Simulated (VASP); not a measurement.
HfO2, 3 atoms in the cell. It takes space group Fm-3m (No. 225, cubic). Conventional cell: a = 5.084 Å, b = 5.084 Å, c = 5.084 Å, α = 90.00°, β = 90.00°, γ = 90.00°. Within 2.9 Å of Hf (site symmetry m-3m) lie 8 O at 2.20 Å. Within 2.9 Å of O (site symmetry -43m) lie 4 Hf at 2.20 Å and 6 O at 2.54 Å. 

- Program: VASP 6.6.1
- Task: single point
- Functional: r2SCAN
- Dispersion: D4
- Potentials or basis: VASP PAW PBE potentials, release 64 (Hf_pv, O)
- Cutoff: 660 eV
- k mesh: 8 × 8 × 8
- Occupations: gaussian, width 0.05 eV
- Spin: no spin polarisation
- Dipole correction: no
- Further INCAR settings: ALGO = Normal; EDIFF = 1e-06; NBANDS = 18

Potentials or basis: VASP PAW PBE potentials, release 64 (Hf_pv, O).

The run is started by

```sh
$ cat potpaw_PBE.64/Hf_pv/POTCAR potpaw_PBE.64/O/POTCAR > POTCAR
$ cp INCAR.step1 INCAR
$ mpirun -np 1 vasp_std > vasp.out
$ cp INCAR.step2 INCAR
$ mpirun -np 1 vasp_std > vasp.out
```

Hardware: 1 thread of Intel Xeon 8481C, with other jobs on the host.

Q: Estimate the wall time of this run.

A: Run time: 100 s on 1 thread of Intel Xeon 8481C, on a shared host, peak memory 0.19 GiB. Counts: k points 29.
